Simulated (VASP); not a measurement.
# CoPtO2 (R-3m) in VASP: further runs

The runs below take CoPtO2 through single point, with PBEsol.

All numbers are computed with VASP 6.6.1; they aren't measurements. Logs are shortened: lines on timing, memory, paths and dates and some standing lists are left out, and cuts for length are marked.

### Step 1. The cell of the first run

The structure is trigonal, space group R-3m (No. 166). The conventional cell has a = 2.739 Å, b = 2.739 Å, c = 17.510 Å, α = 90.00°, β = 90.00°, γ = 120.00°. Within 2.5 Å of Co (site symmetry -3m) lie 6 O at 1.85 Å. Within 2.6 Å of Pt (site symmetry -3m) lie 2 O at 1.95 Å. Within 2.5 Å of O (site symmetry 3m) lie 3 Co at 1.85 Å and 1 Pt at 1.95 Å and 3 O at 2.49 Å.

### Step 2. Single point, PBEsol (9.48 Å³/atom)

Contents of INCAR:

```
SYSTEM = CoPtO2
PREC = Accurate ; ENCUT = 520
EDIFF = 1E-6 ; ISMEAR = 0
SIGMA = 0.1 ; LREAL = .False.
LASPH = .True. ; NELM = 60
ALGO = Normal ; ISIF = 2
LWAVE = .False. ; LCHARG = .True.
GGA = PS ; LELF = .True.
LVHAR = .True. ; NBANDS = 24
```

Contents of KPOINTS:

```
Automatic mesh
0
Gamma
  18 18 18
  0 0 0
```

Contents of POSCAR:

```
CoPtO2
1.0
    1.3695365095      0.7907022724      5.8365866106
   -1.3695365095      0.7907022724      5.8365866106
    0.0000000000     -1.5814045449      5.8365866106
Co Pt O
1 1 2
Direct
    0.5000000000      0.5000000000      0.5000000000
    0.0000000000      0.0000000000      0.0000000000
    0.8883951724      0.8883951724      0.8883951724
    0.1116048276      0.1116048276      0.1116048276
```

Potentials or basis: VASP PAW PBE potentials, release 64 (Co, Pt, O).

Launch:

```
$ cat potpaw_PBE.64/Co/POTCAR potpaw_PBE.64/Pt/POTCAR potpaw_PBE.64/O/POTCAR > POTCAR
$ mpirun -np 1 vasp_std > vasp.out
```

OUTCAR:

```text
SYSTEM = CoPtO2
   PREC = Accurate
   ENCUT = 520
   EDIFF = 1E-6
   ISMEAR = 0
   LREAL = .False.
   LASPH = .True.
   NELM = 60
   ISIF = 2
   GGA = PS

 ion  position               nearest neighbor table
   1  0.500  0.500  0.500-   4 1.85   4 1.85   3 1.85   3 1.85   4 1.85   3 1.85
   2  0.000  0.000  0.000-   3 1.95   4 1.95
   3  0.888  0.888  0.888-   1 1.85   1 1.85   1 1.85   2 1.95
   4  0.112  0.112  0.112-   1 1.85   1 1.85   1 1.85   2 1.95

  LATTYP: Found a trigonal (rhomboedric) cell.
 ALAT       =     6.0470309737
 COS(alpha) =     0.8974128799

  Lattice vectors:

 A1 = (   1.3695365095,   0.7907022724,   5.8365866106)
 A2 = (  -1.3695365095,   0.7907022724,   5.8365866106)
 A3 = (   0.0000000000,  -1.5814045449,   5.8365866106)

Analysis of symmetry for initial positions (statically):
=====================================================================
 Subroutine PRICEL returns:
 Original cell was already a primitive cell.

 Routine SETGRP: Setting up the symmetry group for a
 trigonal (rhombohedral) supercell.

 Subroutine GETGRP returns: Found 12 space group operations
 (whereof 12 operations were pure point group operations)
 out of a pool of 12 trial point group operations.

The static configuration has the point symmetry D_3d.

Analysis of symmetry for dynamics (positions and initial velocities):
=====================================================================
 Subroutine PRICEL returns:
 Original cell was already a primitive cell.

 Routine SETGRP: Setting up the symmetry group for a
 trigonal (rhombohedral) supercell.

 Subroutine GETGRP returns: Found 12 space group operations
 (whereof 12 operations were pure point group operations)
 out of a pool of 12 trial point group operations.

The dynamic configuration has the point symmetry D_3d.

 Subroutine INISYM returns: Found 12 space group operations
 (whereof 12 operations are pure point group operations),
 and found     1 'primitive' translations

----------------------------------------------------------------------------------------

                                     Primitive cell

  volume of cell :      37.9225

  direct lattice vectors                    reciprocal lattice vectors
     1.369536510  0.790702272  5.836586611     0.365087018  0.210783088  0.057111006
[... 89 lines left out ...]
   NELM   =     60;   NELMIN=  2; NELMDL= -5     # of ELM steps
   EDIFF  = 0.1E-05   stopping-criterion for ELM
   LREAL  =      F    real-space projection
   EDIFFG = 0.1E-04   stopping-criterion for IOM
   NSW    =      0    number of steps for IOM
   IBRION =     -1    ionic relax: 0-MD 1-quasi-New 2-CG
   NFREE  =      0    steps in history (QN), initial steepest desc. (CG)
   ISIF   =      2    stress and relaxation
   ISYM   =      2    0-nonsym 1-usesym 2-fastsym
   POTIM  = 0.5000    time-step for ionic-motion
   TEBEG  =    0.0;   TEEND  =   0.0 temperature during run
   PSTRESS=    0.0 pullay stress
   NELECT =      31.0000    total number of electrons
   NUPDOWN=      -1.0000    fix difference up-down
   EMIN   =  10.00;   EMAX   =-10.00  energy-range for DOS
   EFERMI =   0.00;   METHOD = LEGACY
   ISMEAR =     0;   SIGMA  =   0.10  broadening in eV -4-tet -1-fermi 0-gaus
   EFERMI_NEDOS =   21; number of points for ismear=-14 and -15
   IALGO  =     38    algorithm
   IMIX   =      4    mixing-type and parameters
     AMIX     =   0.40;   BMIX     =  1.00
     AMIX_MAG =   1.60;   BMIX_MAG =  1.00
  volume/ion in A,a.u.               =       9.48        63.98
  Fermi-wavevector in a.u.,A,eV,Ry     =   1.530723  2.892646 31.879966  2.343111
  Thomas-Fermi vector in A             =   2.638166
   LORBIT       =      0    0 simple, 1 ext, 2 COOP (PROOUT), +10 PAW based schemes
   GGA     = PS    functional components
   LHFCALC =     F    Hartree Fock is set to
   AEXX    =    0.0000 exact exchange contribution
   IVDW    =     0    specifies the selected vdW correction
   LEPSILON=     F    determine dielectric tensor
   LRPA    =     F    only Hartree local field effects (RPA)
 non-spin polarized calculation
 Gauss-broadening in eV      SIGMA  =   0.10
  energy-cutoff  :      520.00
  volume of cell :       37.92
 maximum number of plane-waves:      1035
 NGX is ok and might be reduce to    48
   NGX = 23   NGY = 23   NGZ = 23

 number of electron      31.0000002 magnetization

 Free energy of the ion-electron system (eV)
  ---------------------------------------------------
  ext. energy  EPLUGINS =         0.00000000
  ---------------------------------------------------
  free energy    TOTEN  =       -28.60834775 eV

  energy without entropy =      -28.60584168  energy(sigma->0) =      -28.60709471

 E-fermi :   9.9787     XC(G=0): -13.4053

 val. band max:        9.9554736127   @ k =  -0.3333  -0.3333   0.1111
 cond. band min:      10.1091201028   @ k =  -0.3333  -0.3333   0.1667
 fundamental gap:      0.1536464901
 Fermi energy:         9.9787050589

 k-point     1 :       0.0000    0.0000    0.0000
  band No.  band energies     occupation
      1     -12.4571      2.00000
      2     -10.3095      2.00000
      3      -0.6928      2.00000
      4       2.0420      2.00000
      5       2.8094      2.00000
      6       2.8094      2.00000
[... 637 lines left out ...]
     23      23.9629      0.00000
     24      24.5746      0.00000

 [... further k-points ...]

------------------------ aborting loop because EDIFF is reached ----------------------------------------

  FORCE on cell =-STRESS in cart. coord.  units (eV):
  Direction    XX          YY          ZZ          XY          YZ          ZX
  --------------------------------------------------------------------------------------
  -------------------------------------------------------------------------------------
  Total        4.3970693      4.3970693      4.6466763     -0.0000000     -0.0000000      0.0000000
  in kB      185.7706508    185.7706508    196.3162366     -0.0000000     -0.0000000      0.0000000
  external PRESSURE =     189.2858461 kB  Pullay stress =       0.0000000 kB

 VOLUME and BASIS-vectors are now :
 -----------------------------------------------------------------------------
  energy-cutoff  :      520.00
  volume of cell :       37.92
      direct lattice vectors                 reciprocal lattice vectors
     1.369536510  0.790702272  5.836586611     0.365087018  0.210783088  0.057111006
    -1.369536510  0.790702272  5.836586611    -0.365087018  0.210783088  0.057111006
     0.000000000 -1.581404545  5.836586611     0.000000000 -0.421566176  0.057111006

 POSITION                                       TOTAL-FORCE (eV/Angst)
 -----------------------------------------------------------------------------------
      0.00000     -0.00000      8.75488         0.000000     -0.000000     -0.000000
      0.00000      0.00000      0.00000        -0.000000      0.000000     -0.000000
      0.00000     -0.00000     15.55559        -0.000000      0.000000     -0.012989
      0.00000     -0.00000      1.95417        -0.000000     -0.000000      0.012989
 -----------------------------------------------------------------------------------
    total drift:                               -0.000000      0.000000      0.000000

  FREE ENERGIE OF THE ION-ELECTRON SYSTEM (eV)
  ---------------------------------------------------
  free  energy   TOTEN  =       -28.6083477501 eV

  energy  without entropy=      -28.6058416765  energy(sigma->0) =      -28.60709471
```

OSZICAR:

```text
N       E                     dE             d eps       ncg     rms          rms(c)
DAV:   1     0.234120711945E+03    0.23412E+03   -0.15206E+04 28384   0.145E+03
DAV:   2    -0.163062950028E+02   -0.25043E+03   -0.22521E+03 30048   0.347E+02
DAV:   3    -0.331396506819E+02   -0.16833E+02   -0.16387E+02 34352   0.101E+02
DAV:   4    -0.333818484007E+02   -0.24220E+00   -0.24205E+00 32008   0.121E+01
DAV:   5    -0.333873393972E+02   -0.54910E-02   -0.54908E-02 35528   0.186E+00    0.315E+01
DAV:   6    -0.335029545071E+02   -0.11562E+00   -0.22271E+01 33104   0.906E+01    0.327E+01
DAV:   7    -0.303793078354E+02    0.31236E+01   -0.26719E+01 36560   0.128E+02    0.238E+01
DAV:   8    -0.287072894820E+02    0.16720E+01   -0.68711E+00 41808   0.239E+01    0.628E+00
DAV:   9    -0.286226936196E+02    0.84596E-01   -0.29790E-01 37992   0.749E+00    0.203E+00
DAV:  10    -0.286152361915E+02    0.74574E-02   -0.16507E-02 42656   0.136E+00    0.104E+00
DAV:  11    -0.286095225062E+02    0.57137E-02   -0.49785E-03 39568   0.160E+00    0.403E-01
DAV:  12    -0.286083736786E+02    0.11488E-02   -0.21995E-03 44240   0.827E-01    0.107E-01
DAV:  13    -0.286083520849E+02    0.21594E-04   -0.44003E-04 44008   0.245E-01    0.493E-02
DAV:  14    -0.286083577106E+02   -0.56257E-05   -0.67109E-05 39656   0.145E-01    0.356E-02
DAV:  15    -0.286083505046E+02    0.72060E-05   -0.99333E-06 39848   0.493E-02    0.184E-02
DAV:  16    -0.286083478566E+02    0.26480E-05   -0.77379E-06 36224   0.574E-02    0.527E-03
DAV:  17    -0.286083477501E+02    0.10647E-06   -0.10320E-06 22464   0.143E-02
   1 F= -.28608348E+02 E0= -.28607095E+02  d E =-.250607E-02
```

stdout:

```text
POSCAR found type information on POSCAR CoPtO
 POSCAR found :  3 types and       4 ions
 scaLAPACK will be used
 -----------------------------------------------------------------------------
|                                                                             |
|                                                                             |
|     You enforced a specific xc type in the INCAR file but a different       |
|     I HOPE YOU KNOW WHAT YOU ARE DOING!                                     |
|                                                                             |
 -----------------------------------------------------------------------------

 LDA part: xc-table for (Slater+PW92), standard interpolation
 POSCAR, INCAR and KPOINTS ok, starting setup
 FFT: planning ... GRIDC
 FFT: planning ... GRID_SOFT
 FFT: planning ... GRID
 WAVECAR not read
 entering main loop
```

Run time: 23 min. Hardware: 1 thread of AMD EPYC 9R45 (Zen 5), shared host; peak memory 0.73 GiB.

What came out:

```yaml
Free_energy: -28.6083 eV
Pressure: 18.9 GPa
Largest_force: 0.013 eV/Å
Band_gap_on_the_k_mesh: zero (an odd number of electrons rules out a gap without spin polarisation)
```

Forces on the atoms (eV/Å):
```
Co   0.000  0.000  0.000
Pt   0.000  0.000  0.000
O    0.000  0.000 -0.013
O    0.000  0.000  0.013
```

Stress tensor (GPa, compression positive):
```
18.58  0.00  0.00
 0.00 18.58  0.00
 0.00  0.00 19.63
```

Caveat: the cell stands under pressure; the PAW data sets were made with another functional, which shifts forces and pressure a little; spin-orbit coupling is left out, which moves the levels of the heavy elements; an odd number of electrons without spin polarisation forces a metal; a magnetic or distorted state may lie lower; the run has no spin polarisation; semilocal functionals often make such compounds metallic where correlation or magnetic order opens a gap, which also shifts bond lengths.

### Step 3. Single point, PBEsol (9.78 Å³/atom)

This run uses another cell than the first one, of 9.78 Å³/atom.

Contents of INCAR:

```
PREC = Accurate
ENCUT = 520
EDIFF = 1E-6
ISMEAR = 0
SIGMA = 0.1
LREAL = F
LASPH = T
NELM = 80
ALGO = Normal
ISIF = 2
LWAVE = F
LCHARG = F
GGA = PS
NBANDS = 24
```

Contents of KPOINTS:

```
regular mesh
0
Gamma
  18 18 18
```

Contents of POSCAR:

```
CoPtO2
1.0
    1.3874530712      0.8010464041      5.8683152791
   -1.3874530712      0.8010464041      5.8683152791
    0.0000000000     -1.6020928083      5.8683152791
Co Pt O
1 1 2
Direct
    0.5000000000      0.5000000000      0.5000000000
    0.0000000000      0.0000000000      0.0000000000
    0.8880596934      0.8880596934      0.8880596934
    0.1119403066      0.1119403066      0.1119403066
```

Potentials or basis: VASP PAW PBE potentials, release 64 (Co, Pt, O).

Launch:

```
$ cat potpaw_PBE.64/Co/POTCAR potpaw_PBE.64/Pt/POTCAR potpaw_PBE.64/O/POTCAR > POTCAR
$ mpirun -np 1 vasp_std > vasp.out
```

Run time: 22 min. Hardware: 1 thread of AMD EPYC 9R45 (Zen 5), shared host; peak memory 0.74 GiB.

Results (log left out):

| Quantity | Value |
| --- | --- |
| Free energy | -28.7124 eV |
| Pressure | 8.7 GPa |
| Largest force | 0.006 eV/Å |
| Band gap on the k mesh | zero (an odd number of electrons rules out a gap without spin polarisation) |

Forces in eV/Å, atoms in the order of the input:
```
Co   0.000  0.000  0.000
Pt   0.000  0.000  0.000
O    0.000  0.000 -0.006
O    0.000  0.000  0.006
```

Stress tensor (GPa, compression positive):
```
8.39 0.00 0.00
0.00 8.39 0.00
0.00 0.00 9.27
```

Levels at points of the mesh, in eV from the Fermi level:
```csv
k point,band 14,band 15,band 16,band 17,band 18,band 19
"(0.00, 0.00, 0.00)",-1.72,-1.72,-1.64,1.92,1.92,2.98
"(0.50, 0.00, 0.00)",-1.00,0.11,1.09,1.31,1.41,2.38
"(0.50, 0.50, 0.00)",-1.04,0.11,0.21,1.80,2.36,2.39
"(0.50, 0.50, 0.50)",-0.93,-0.76,-0.76,1.43,1.43,4.15
```

Caveat: the cell stands under pressure; the PAW data sets were made with another functional, which shifts forces and pressure a little; spin-orbit coupling is left out, which moves the levels of the heavy elements; an odd number of electrons without spin polarisation forces a metal; a magnetic or distorted state may lie lower; the run has no spin polarisation; semilocal functionals often make such compounds metallic where correlation or magnetic order opens a gap, which also shifts bond lengths. Spin polarisation is off, so any magnetic state and its effect on volume and gap are missing.

The gap in the log of VASP goes by the Fermi energy; the results here count the filled bands.